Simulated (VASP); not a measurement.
# Se (P3_121) in VASP: a series of runs

The runs below take Se through relaxation of cell and atoms, single point, with PBE.

Everything below comes from runs of VASP 6.6.1. Logs are shortened: lines on timing, memory, paths and dates and some standing lists are left out, and cuts for length are marked.

**1. The cell of the first run**

Symmetry: P3_121, No. 152, trigonal system. Conventional cell: a = 4.366 Å, b = 4.366 Å, c = 4.954 Å, α = 90.00°, β = 90.00°, γ = 120.00°. Se (site symmetry 2) has 2 Se at 2.37 Å within 3.1 Å.

**2. Relaxation of cell and atoms, PBE, target pressure 30 GPa, at which the enthalpy is minimised**

INCAR

```
PREC     = Accurate       # precision mode
ENCUT    = 600            # plane-wave cutoff, eV
EDIFF    = 1E-6           # SCF threshold, eV
ISMEAR   = -1             # smearing method
SIGMA    = 0.05           # smearing width, eV
LREAL    = False          # projectors in reciprocal space
LASPH    = True           # aspherical terms in the spheres
NELM     = 60             # most SCF steps
ALGO     = Normal         # electronic algorithm
ISIF     = 3              # what is computed and relaxed
LWAVE    = False          # write WAVECAR
LCHARG   = False          # write CHGCAR
GGA      = PE             # functional
IBRION   = 2              # ionic algorithm
NSW      = 60             # ionic steps
EDIFFG   = -0.01          # ionic threshold
PSTRESS  = 300.0
```

KPOINTS

```
Automatic mesh
0
Gamma
  7 7 6
```

POSCAR

```
Se
1.0
    4.3662000000      0.0000000000      0.0000000000
   -2.1831000000      3.7812401180      0.0000000000
    0.0000000000      0.0000000000      4.9536000000
Se
3
Direct
    0.7746000000      0.7746000000      0.0000000000
    0.0000000000      0.2254000000      0.6666666667
    0.2254000000      0.0000000000      0.3333333333
```

Potentials or basis: VASP PAW PBE potentials, release 64 (Se).

Command:

```sh
cat potpaw_PBE.64/Se/POTCAR > POTCAR
mpirun -np 1 vasp_std > vasp.out
```

OUTCAR:

```text
PREC = Accurate
   ENCUT = 600
   EDIFF = 1E-6
   ISMEAR = -1
   LREAL = False
   LASPH = True
   NELM = 60
   ISIF = 3
   GGA = PE
   IBRION = 2
   NSW = 60
   EDIFFG = -0.01
   PSTRESS = 300.0

 ion  position               nearest neighbor table
   1  0.775  0.775  0.000-   2 2.37   3 2.37
   2  0.000  0.225  0.667-   1 2.37   3 2.37
   3  0.225  0.000  0.333-   1 2.37   2 2.37

  LATTYP: Found a hexagonal cell.
 ALAT       =     4.3662000000
 C/A-ratio  =     1.1345334616

  Lattice vectors:

 A1 = (   4.3662000000,   0.0000000000,   0.0000000000)
 A2 = (  -2.1831000000,   3.7812401180,   0.0000000000)
 A3 = (   0.0000000000,   0.0000000000,   4.9536000000)

Analysis of symmetry for initial positions (statically):
=====================================================================
 Subroutine PRICEL returns:
 Original cell was already a primitive cell.

 Routine SETGRP: Setting up the symmetry group for a
 hexagonal supercell.

 Subroutine GETGRP returns: Found  6 space group operations
 (whereof  2 operations were pure point group operations)
 out of a pool of 24 trial point group operations.

The static configuration has the point symmetry C_2 .
 The point group associated with its full space group is D_3 .

Analysis of symmetry for dynamics (positions and initial velocities):
=====================================================================
 Subroutine PRICEL returns:
 Original cell was already a primitive cell.

 Routine SETGRP: Setting up the symmetry group for a
 hexagonal supercell.

 Subroutine GETGRP returns: Found  6 space group operations
 (whereof  2 operations were pure point group operations)
 out of a pool of 24 trial point group operations.

The dynamic configuration has the point symmetry C_2 .
 The point group associated with its full space group is D_3 .

 Subroutine INISYM returns: Found  6 space group operations
 (whereof  2 operations are pure point group operations),
 and found     1 'primitive' translations

----------------------------------------------------------------------------------------

                                     Primitive cell

  volume of cell :      81.7822

  direct lattice vectors                    reciprocal lattice vectors
     4.366200000  0.000000000  0.000000000     0.229032110  0.132231751  0.000000000
    -2.183100000  3.781240118  0.000000000     0.000000000  0.264463501  0.000000000
     0.000000000  0.000000000  4.953600000     0.000000000  0.000000000  0.201873385

  length of vectors
     4.366200000  4.366200000  4.953600000     0.264463501  0.264463501  0.201873385

  position of ions in fractional coordinates (direct lattice)
     0.774600000  0.774600000  0.000000000
     0.000000000  0.225400000  0.666666667
     0.225400000  0.000000000  0.333333333

  ion indices of the primitive-cell ions
   primitive index   ion index
                 1           1
                 2           2
                 3           3

----------------------------------------------------------------------------------------

 KPOINTS: Automatic mesh

Automatic generation of k-mesh.
 Grid dimensions read from file:
 generate k-points for:    7    7    6

 Generating k-lattice:

  Cartesian coordinates                     Fractional coordinates (reciprocal lattice)
     0.032718873  0.018890250  0.000000000     0.142857143  0.000000000  0.000000000
     0.000000000  0.037780500  0.000000000     0.000000000  0.142857143  0.000000000
     0.000000000  0.000000000  0.033645564     0.000000000  0.000000000  0.166666667

  Length of vectors
     0.037780500  0.037780500  0.033645564

  Shift w.r.t. Gamma in fractional coordinates (k-lattice)
     0.000000000  0.000000000  0.000000000

 Subroutine IBZKPT returns following result:
 ===========================================

 Found     40 irreducible k-points:

 Following reciprocal coordinates:
            Coordinates               Weight
  0.000000  0.000000  0.000000      1.000000
  0.142857  0.000000  0.000000      6.000000
  0.285714 -0.000000  0.000000      6.000000
  0.428571  0.000000  0.000000      6.000000
  0.142857  0.142857  0.000000      6.000000
  0.285714  0.142857  0.000000     12.000000
[... 16 lines left out ...]
  0.000000  0.142857  0.333333      6.000000
  0.285714 -0.000000  0.333333      6.000000
 [... further k-points ...]
   k-points           NKPTS =     40   k-points in BZ     NKDIM =     40   number of bands    NBANDS=     13
   number of dos      NEDOS =    301   number of ions     NIONS =      3
   total plane-waves  NPLWV =  51840
   dimension x,y,z NGX =    36 NGY =   36 NGZ =   40
   dimension x,y,z NGXF=    72 NGYF=   72 NGZF=   80
   ions per type =               3
   NGX,Y,Z   is equivalent  to a cutoff of  13.71, 13.71, 13.42 a.u.
   NGXF,Y,Z  is equivalent  to a cutoff of  27.41, 27.41, 26.85 a.u.
 SYSTEM =  unknown system
   PREC   = accura    normal or accurate (medium, high low for compatibility)
   ISTART =      0    job   : 0-new  1-cont  2-samecut
   ICHARG =      2    charge: 1-file 2-atom 10-const
   ISPIN  =      1    spin polarized calculation?
   LNONCOLLINEAR =      F non collinear calculations
   LSORBIT =      F    spin-orbit coupling
   LASPH  =      T    aspherical Exc in radial PAW
   ENCUT  =  600.0 eV  44.10 Ry    6.64 a.u.   8.72  8.72  9.89*2*pi/ulx,y,z
   NELM   =     60;   NELMIN=  2; NELMDL= -5     # of ELM steps
   EDIFF  = 0.1E-05   stopping-criterion for ELM
   LREAL  =      F    real-space projection
   EDIFFG = -.1E-01   stopping-criterion for IOM
   NSW    =     60    number of steps for IOM
   IBRION =      2    ionic relax: 0-MD 1-quasi-New 2-CG
   NFREE  =      1    steps in history (QN), initial steepest desc. (CG)
   ISIF   =      3    stress and relaxation
   ISYM   =      2    0-nonsym 1-usesym 2-fastsym
   POTIM  = 0.5000    time-step for ionic-motion
   TEBEG  =    0.0;   TEEND  =   0.0 temperature during run
   PSTRESS=  300.0 pullay stress
   NELECT =      18.0000    total number of electrons
   NUPDOWN=      -1.0000    fix difference up-down
   EMIN   =  10.00;   EMAX   =-10.00  energy-range for DOS
   EFERMI =   0.00;   METHOD = LEGACY
   ISMEAR =    -1;   SIGMA  =   0.05  broadening in eV -4-tet -1-fermi 0-gaus
   EFERMI_NEDOS =   21; number of points for ismear=-14 and -15
   IALGO  =     38    algorithm
   IMIX   =      4    mixing-type and parameters
     AMIX     =   0.40;   BMIX     =  1.00
     AMIX_MAG =   1.60;   BMIX_MAG =  1.00
  volume/ion in A,a.u.               =      27.26       183.96
  Fermi-wavevector in a.u.,A,eV,Ry     =   0.988430  1.867862 13.292817  0.976995
  Thomas-Fermi vector in A             =   2.119956
   LORBIT       =      0    0 simple, 1 ext, 2 COOP (PROOUT), +10 PAW based schemes
   GGA     = PE    functional components
   LHFCALC =     F    Hartree Fock is set to
   AEXX    =    0.0000 exact exchange contribution
   IVDW    =     0    specifies the selected vdW correction
   LEPSILON=     F    determine dielectric tensor
   LRPA    =     F    only Hartree local field effects (RPA)
 conjugate gradient relaxation of ions
 non-spin polarized calculation
  energy-cutoff  :      600.00
  volume of cell :       81.78
 maximum number of plane-waves:      2756
 NGX is ok and might be reduce to    36

--------------------------------------- Ionic step        1  -------------------------------------------

 number of electron      18.0000000 magnetization

 Free energy of the ion-electron system (eV)
  ---------------------------------------------------
  ext. energy  EPLUGINS =         0.00000000
  ---------------------------------------------------
  free energy    TOTEN  =       -10.47016901 eV

  energy without entropy =      -10.47016863  energy(sigma->0) =      -10.47016882

------------------------ aborting loop because EDIFF is reached ----------------------------------------

  FORCE on cell =-STRESS in cart. coord.  units (eV):
  Direction    XX          YY          ZZ          XY          YZ          ZX
  --------------------------------------------------------------------------------------
  -------------------------------------------------------------------------------------
  Total        1.1715962      1.1715962      2.1088250      0.0000000      0.0000000     -0.0000000
  in kB       22.9524861     22.9524861     41.3135295      0.0000000      0.0000000     -0.0000000
  external PRESSURE =    -270.9271661 kB  Pullay stress =     300.0000000 kB

 VOLUME and BASIS-vectors are now :
 -----------------------------------------------------------------------------
  energy-cutoff  :      600.00
  volume of cell :       81.78
      direct lattice vectors                 reciprocal lattice vectors
     4.366200000  0.000000000  0.000000000     0.229032110  0.132231751  0.000000000
    -2.183100000  3.781240118  0.000000000     0.000000000  0.264463501  0.000000000
     0.000000000  0.000000000  4.953600000     0.000000000  0.000000000  0.201873385
[... 1256 lines left out ...]
 k-point    24 :       0.2857   -0.0000    0.3333
  band No.  band energies     occupation
      1     -11.5680      2.00000
      2      -9.6960      2.00000
      3      -5.1312      2.00000
      4      -1.1215      2.00000
      5      -0.2239      2.00000
      6       0.9330      2.00000
      7       2.6616      2.00000
      8       2.9168      2.00000
      9       4.2684      2.00000
     10       7.6087      0.00000
     11       8.1611      0.00000
     12       9.2805      0.00000
     13      11.6496      0.00000

 [... further k-points ...]

[... ionic steps 4 to 32 ...]

--------------------------------------- Ionic step       33  -------------------------------------------

 number of electron      18.0000000 magnetization

------------------------ aborting loop because EDIFF is reached ----------------------------------------

  FORCE on cell =-STRESS in cart. coord.  units (eV):
  Direction    XX          YY          ZZ          XY          YZ          ZX
  --------------------------------------------------------------------------------------
  -------------------------------------------------------------------------------------
  Total        9.6687493      9.6687493      9.7453038      0.0000000     -0.0000000     -0.0000000
  in kB      300.0328423    300.0328422    302.4084183      0.0000000     -0.0000000     -0.0000000
  external PRESSURE =       0.8247009 kB  Pullay stress =     300.0000000 kB

 VOLUME and BASIS-vectors are now :
 -----------------------------------------------------------------------------
  energy-cutoff  :      600.00
  volume of cell :       51.63
      direct lattice vectors                 reciprocal lattice vectors
     3.359378776  0.000000000 -0.000000000     0.297674084  0.171862213  0.000000000
    -1.679689388  2.909307361 -0.000000000    -0.000000000  0.343724425  0.000000000
     0.000000000 -0.000000000  5.282791938     0.000000000  0.000000000  0.189293845
[... 48 lines left out ...]
  FREE ENERGIE OF THE ION-ELECTRON SYSTEM (eV)
  ---------------------------------------------------
  free  energy   TOTEN  =        -8.7121997713 eV

  energy  without entropy=       -8.7044990126  energy(sigma->0) =       -8.70834939

  enthalpy is  TOTEN    =         0.9493718627 eV   P V=        9.6615716339

--------------------------------------- Ionic step       35  -------------------------------------------

 number of electron      18.0000000 magnetization

 Free energy of the ion-electron system (eV)
  ---------------------------------------------------
  ext. energy  EPLUGINS =         0.00000000
  ---------------------------------------------------
  free energy    TOTEN  =        -8.69984940 eV

  energy without entropy =       -8.69205629  energy(sigma->0) =       -8.69595285

 E-fermi :   8.2076     XC(G=0): -11.2471

 val. band max:        8.2050631419   @ k =   0.0000   0.4286   0.3333
 cond. band min:       8.2671027056   @ k =   0.2857   0.2857   0.5000
 fundamental gap:      0.0620395636
 Fermi energy:         8.2075806511

 k-point     1 :       0.0000    0.0000    0.0000
  band No.  band energies     occupation
      1     -10.3982      2.00000
      2      -5.6719      2.00000
      3      -5.6719      2.00000
      4       5.7750      2.00000
      5       5.9651      2.00000
      6       5.9651      2.00000
      7       6.2377      2.00000
      8       6.2377      2.00000
      9       6.5119      2.00000
     10      10.0613      0.00000
     11      10.0613      0.00000
     12      11.7093      0.00000
     13      13.7956      0.00000
[... 390 lines left out ...]
 POSITION                                       TOTAL-FORCE (eV/Angst)
 -----------------------------------------------------------------------------------
      1.14156      1.97724     -0.00000        -0.000357     -0.000618      0.000000
     -0.53177      0.92106      3.54187        -0.000357      0.000618     -0.000000
      1.06354     -0.00000      1.77094         0.000714      0.000000     -0.000000
 -----------------------------------------------------------------------------------
    total drift:                                0.000000      0.000000      0.000000

  FREE ENERGIE OF THE ION-ELECTRON SYSTEM (eV)
  ---------------------------------------------------
  free  energy   TOTEN  =        -8.6998493970 eV

  energy  without entropy=       -8.6920562948  energy(sigma->0) =       -8.69595285

  enthalpy is  TOTEN    =         0.9492994152 eV   P V=        9.6491488123

 reached required accuracy - stopping structural energy minimisation
```

Wall time 6.5 min (1 thread of AMD EPYC 9R45 (Zen 5), shared host); peak memory 0.22 GiB.

What came out:

```
Free energy                                                : -8.6998 eV
Relaxed volume                                             : 17.18 Å³/atom
Relaxed cell                                               : a = 3.347 Å, b = 3.347 Å, c = 5.313 Å, α = 90.00°, β = 90.00°, γ = 120.00°
Space group after relaxing (to 0.1 Å)                      : P3_121 (No. 152)
Energy change on relaxing (the run minimises the enthalpy) : +590.1 meV/atom
Ionic steps                                                : 35
Pressure after relaxing                                    : 29.9 GPa
Band gap on the k mesh                                     : zero (bands 9 and 10 overlap by 1.35 eV)
```

The path:
```csv
step,energy change (eV),largest force (eV/Å),pressure (GPa),volume (Å³)
1,0.0000,0.4336,2.91,81.78
2,15.2462,18.7509,210.10,38.45
3,1.1849,3.4568,24.61,65.44
4,1.4873,3.9568,28.91,63.56
5,1.6595,4.2268,31.31,62.60
6,2.1208,1.5043,42.22,52.19
7,2.5625,1.0453,49.11,49.78
8,0.6887,0.4123,9.67,60.67
9,1.3678,0.0263,27.61,54.29
10,1.3915,0.0081,28.09,54.16
11,1.4507,0.0731,28.79,53.58
12,1.5525,0.0723,29.72,52.84
13,1.8349,0.0779,32.02,51.21
14,1.7792,0.0488,31.62,51.50
15,1.5376,0.0203,25.56,52.89
16,1.7137,0.0387,30.07,51.84
17,1.7149,0.0389,30.08,51.83
18,1.7162,0.0391,30.11,51.83
19,1.7070,0.0253,30.04,51.87
20,1.6969,0.0108,29.94,51.93
21,1.6975,0.0115,29.93,51.92
22,1.7098,0.0110,30.15,51.86
23,1.7069,0.0111,30.11,51.87
24,1.7074,0.0101,30.09,51.87
25,1.7088,0.0073,30.07,51.86
26,1.7118,0.0023,30.01,51.85
27,1.7179,0.0050,29.90,51.81
28,1.7304,0.0134,29.72,51.75
29,1.7239,0.0097,29.80,51.78
30,1.7289,0.0094,29.86,51.75
31,1.7439,0.0084,30.03,51.67
32,1.7499,0.0078,30.10,51.64
33,1.7519,0.0071,30.08,51.63
34,1.7580,0.0047,30.03,51.60
35,1.7703,0.0007,29.94,51.53
```

Final structure:
```yaml
crystal:
  lattice:
    - [3.34666, 0.00000, 0.00000]
    - [-1.67333, 2.89829, 0.00000]
    - [0.00000, 0.00000, 5.31281]
  atoms:
    - { symbol: Se, position: [0.68221, 0.68221, 0.00000] }
    - { symbol: Se, position: [0.00000, 0.31779, 0.66667] }
    - { symbol: Se, position: [0.31779, 0.00000, 0.33333] }
```

Caveat: the cell is relaxed towards a set pressure, so the run minimises the enthalpy, not the energy; the volume moved by over 15 % at a fixed basis, so the end points are rough.

(Continued in part 2 of 2.)

The gap in the log of VASP goes by the Fermi energy; the results here count the filled bands.